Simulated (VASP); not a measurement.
Si:

```
Si
1.0
     0.00000    2.71850    2.71850
     2.71850    0.00000    2.71850
     2.71850    2.71850    0.00000
Si
2
Direct
  0.50000 0.50000 0.50000
  0.75000 0.75000 0.75000
```

```yaml
Program: VASP 6.6.1
Task: relaxation of cell and atoms
Functional: LDA
Potentials_or_basis: VASP PAW LDA potentials, release 64 (Si)
Cutoff: 500 eV
k_mesh: 10 × 10 × 10
Occupations: gaussian, width 0.02 eV
Spin: no spin polarisation
```

At the start: pressure -1.8 GPa; volume 20.09 Å³/atom.

Where does the relaxation end?

Over 3 steps the energy falls by 2.1 meV/atom and the volume is 19.71 Å³/atom (-1.9 %); space group Fd-3m (No. 227, to 0.1 Å) before and after.

Step by step:
```csv
step,energy change (eV),largest force (eV/Å),pressure (GPa),volume (Å³)
1,0.0000,0.0000,-1.76,40.18
2,-0.0021,0.0000,1.31,38.91
3,-0.0042,0.0000,0.00,39.43
```

Final structure:
```xyz
2
Lattice="0.0000 2.7014 2.7014 2.7014 0.0000 2.7014 2.7014 2.7014 0.0000" Properties=species:S:1:pos:R:3 pbc="T T T"
Si    2.7014    2.7014    2.7014
Si    4.0521    4.0521    4.0521
```

Timing: the LDA cell relaxation behind this (2 atoms in its input) needed 22 s of wall time on one MPI rank of Intel Xeon 8481C. Command: `mpirun -np 1 vasp_std > vasp.out`. The host was shared with other jobs.
